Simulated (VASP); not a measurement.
# Si3Sn: single point with PBE

The system is Si3Sn.

```
Si Sn
1.0
     2.03585    1.17540    6.68198
    -2.03585    1.17540    6.68198
     0.00000   -2.35080    6.68198
Si Sn
3 1
Direct
  0.00630 0.00630 0.00630
  0.49296 0.49296 0.49296
  0.37535 0.37535 0.37535
  0.87540 0.87540 0.87540
```

```yaml
Program: VASP 6.6.1
Task: single point
Functional: PBE
Potentials_or_basis: VASP PAW PBE potentials, release 64 (Si, Sn_d)
Cutoff: 520 eV
k_mesh: 6 × 6 × 6
Occupations: gaussian, width 0.01 eV
Spin: no spin polarisation
Dipole_correction: no
Further_INCAR_settings: ALGO = Normal; EDIFF = 1e-06; NBANDS = 21
```

```yaml
Pressure: 0.0 GPa
Largest_force: 0.014 eV/Å
Band_gap_on_the_k_mesh: 0.19 eV (least direct gap 0.27 eV)
```

Forces in eV/Å, atoms in the order of the input:
```
Si   0.000  0.000  0.003
Si   0.000  0.000  0.009
Si   0.000  0.000  0.002
Sn   0.000  0.000 -0.014
```

Stress tensor (GPa, compression positive):
```
 0.01  0.00  0.00
 0.00  0.01  0.00
 0.00  0.00 -0.14
```

Levels at points of the mesh, in eV from the valence-band top:
```csv
k point,band 9,band 10,band 11,band 12,band 13,band 14,band 15,band 16,band 17,band 18
"(0.00, 0.00, 0.00)",-1.77,-1.77,-0.46,0.00,0.00,0.27,1.47,1.94,1.94,2.28
"(0.50, 0.00, 0.00)",-6.41,-3.75,-3.57,-2.85,-1.95,0.64,1.76,3.68,3.84,4.44
"(0.50, 0.50, 0.00)",-6.92,-3.14,-3.08,-1.52,-1.34,0.19,0.46,0.79,2.95,3.14
"(0.50, 0.50, 0.50)",-4.05,-1.63,-1.63,-0.47,-0.47,0.35,1.82,2.57,2.57,3.51
```

Wall time 4.6 min on 1 thread of Intel Xeon 8259CL, on a shared host, peak memory 0.41 GiB.

Caveat: spin-orbit coupling is left out, which moves the levels of the heavy elements. A k mesh can miss the band edges.
